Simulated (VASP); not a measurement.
Wanted: the native input for a VASP 6.6.1 run.

```yaml
Task: single point
Functional: PBE
Potentials_or_basis: VASP PAW PBE potentials, release 64 (K_sv, I)
Cutoff: 500 eV
k_mesh: 6 × 6 × 6
Occupations: gaussian, width 0.01 eV
Spin: no spin polarisation
Dipole_correction: no
Further_INCAR_settings: ALGO = Normal; EDIFF = 1e-06; NBANDS = 15
```

The structure of KI lies in POSCAR:

```
KI
1.0
    0.0000000000      3.5911651780      3.5911651780
    3.5911651780      0.0000000000      3.5911651780
    3.5911651780      3.5911651780      0.0000000000
K I
1 1
Direct
    0.0000000000      0.0000000000      0.0000000000
    0.5000000000      0.5000000000      0.5000000000
```

The input as run:

INCAR

```
PREC     = Accurate       # precision mode
ENCUT    = 500            # plane-wave cutoff, eV
EDIFF    = 1E-6           # SCF threshold, eV
ISMEAR   = 0              # smearing method
SIGMA    = 0.01           # smearing width, eV
LREAL    = False          # projectors in reciprocal space
LASPH    = True           # aspherical terms in the spheres
NELM     = 120            # most SCF steps
ALGO     = Normal         # electronic algorithm
ISIF     = 2              # what is computed and relaxed
LWAVE    = False          # write WAVECAR
LCHARG   = True           # write CHGCAR
GGA      = PE             # functional
LELF     = True           # ELF
LVHAR    = True         
NBANDS   = 15             # bands
GGA_COMPAT= False
```

KPOINTS

```
Automatic mesh
0
Gamma
  6 6 6
```

Potentials or basis: VASP PAW PBE potentials, release 64 (K_sv, I).

Command:

```bash
$ cat potpaw_PBE.64/K_sv/POTCAR potpaw_PBE.64/I/POTCAR > POTCAR
$ mpirun -np 1 vasp_std > vasp.out
```

It gave:

| Property | Result |
| --- | --- |
| Pressure | 0.0 GPa |
| Band gap on the k mesh | 3.85 eV |

Caveat: spin-orbit coupling is left out, which moves the levels of the heavy elements.

Wall time 23 s on 1 thread of Intel Xeon 8481C, with other jobs on the host, peak memory 0.24 GiB.
